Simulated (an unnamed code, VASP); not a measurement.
## C in VASP and in the unnamed code

```
C
1.0
     0.00000    2.15000    3.58263
     1.29981    0.00000    3.58263
     1.29981    2.15000    0.00000
C
2
Direct
  0.16670 0.83330 0.16670
  0.83330 0.16670 0.83330
```

Change from the starting cell: volume 10.012 Å^3 an atom, stretch along b over the lengths across it, relative to the relaxed cell 0.9555.

Alike in both runs: task single point; functional PBE; dispersion D3(BJ); k mesh 18 × 18 × 18; occupations gaussian, width 0.03 eV; no spin polarisation.

|  | VASP | unnamed code |
| --- | --- | --- |
| version | VASP 6.6.1 | unnamed code |
| potentials or method | VASP PAW PBE potentials, release 64 (C) | scalar-relativistic, plane waves, PAW |
| plane-wave cutoff (eV) | 520 | 520 |
| valence electrons in the cell | 8 | 8 |

The unnamed code gave:

* gap on the k mesh at the Fermi level (eV): 0.03
* least direct gap on the mesh (eV): 0.03
* pressure (GPa): -21.0
* traceless stress, the component that is largest in VASP (GPa): -26.43
* rms of the force components (eV/Å): 0.128

Question: Which values does VASP return?

Answer: gap on the k mesh at the Fermi level (eV): 0.03; least direct gap on the mesh (eV): 0.03; pressure (GPa): -20.7; traceless stress, the component that is largest in VASP (GPa): -26.28; rms of the force components (eV/Å): 0.134.

Atom by atom the forces differ by 0.006 eV/Å (rms over components).

How long it took:

- unnamed code: 4.2 s of wall time on 1 thread of an AMD EPYC 9R45 (Zen 5), started by `dft run input.yaml --threads 1 --pin off --max-ram 2048MiB --backend cpu --events-out ev --progress --plain --runs-dir out`.

Each run was timed once on a shared host, so it is rough. A time includes anything else that the run computed. The unnamed code was a development build.
